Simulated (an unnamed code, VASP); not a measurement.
## Bi: VASP beside the unnamed code

INCAR

```
SYSTEM = Bi
PREC = Accurate
ENCUT = 500
EDIFF = 1E-7
ISMEAR = -1
SIGMA = 0.15
LREAL = .FALSE.
LASPH = .TRUE.
NELM = 120
ALGO = Normal
ISIF = 3
LWAVE = .FALSE.
LCHARG = .FALSE.
GGA = PE
IVDW = 12
IBRION = 2
NSW = 80
EDIFFG = -0.001
GGA_COMPAT = .FALSE.
NELMIN = 4
```

KPOINTS

```
Automatic mesh
0
G
  12 12 12
  0 0 0
```

The input POSCAR:

```
Bi
1.0
    2.2668170679      1.3087474443      3.8852290363
   -2.2668170679      1.3087474443      3.8852290363
    0.0000000000     -2.6174948887      3.8852290363
Bi
2
Direct
    0.2370962589      0.2370962589      0.2370962589
    0.7629037411      0.7629037411      0.7629037411
```

Input for the unnamed code:

```yaml
crystal:
  lattice:
    - [2.2668170679, 1.3087474443, 3.8852290363]
    - [-2.2668170679, 1.3087474443, 3.8852290363]
    - [0.0, -2.6174948887, 3.8852290363]
  atoms:
    - { symbol: Bi, position: [0.2370962589, 0.2370962589, 0.2370962589] }
    - { symbol: Bi, position: [0.7629037411, 0.7629037411, 0.7629037411] }
basis:
  ecutwfc: 420
kpoints:
  mp_grid: { grid: [12, 12, 12] }
hamiltonian:
  xc: pbe
  dispersion: d3bj
  pseudopotentials: { kind: paw }
scf:
  occupations: { method: fermi_dirac, width: 0.15 }
output:
  forces: true
  stress: true
  eigenvalues: true
relax:
  adjacent_minimum: "off"
  f_tol: 0.001
  max_steps: 60
  cell: { stress_tol: 0.01 }
```

Alike in both runs: task relaxation of cell and atoms; functional PBE; dispersion D3(BJ); k mesh 12 × 12 × 12; occupations fermi-dirac, width 0.15 eV; no spin polarisation.

```csv
,VASP,unnamed code
version,VASP 6.6.1,unnamed code
potentials or method,"VASP PAW PBE potentials, release 64 (Bi_d)","scalar-relativistic, plane waves, PAW"
plane-wave cutoff (eV),500,420
valence electrons in the cell,30,30
```

The unnamed code gave:

```
gap on the k mesh at the Fermi level, each at its own relaxed structure (eV)  : none
relaxed volume (Å³/atom)                                                      : 34.49
relaxed length of the cell vector where the two differ most in proportion (Å) : 4.677
```

Q: Estimate VASP's values.

A: gap on the k mesh at the Fermi level, each at its own relaxed structure (eV): none; relaxed volume (Å³/atom): 34.42; relaxed length of the cell vector where the two differ most in proportion (Å): 4.671.

A gap of «none» marks a metal or a gap that the smearing closes.

Spin-orbit coupling is off throughout.

Cost of the runs:

- unnamed code: 8.8 s of wall time on 8 threads of an Intel Xeon 6975P-C (Granite Rapids), started by `dft run input.yaml --threads 8 --pin off --max-ram 20480MiB --backend cpu --events-out ev --progress --plain --runs-dir out`.

Each run was timed once on a host shared with other jobs, which can slow it. The unnamed code's time covers its whole relaxation, of 6 steps. The unnamed code was a development build. These times show the scale of the cost.
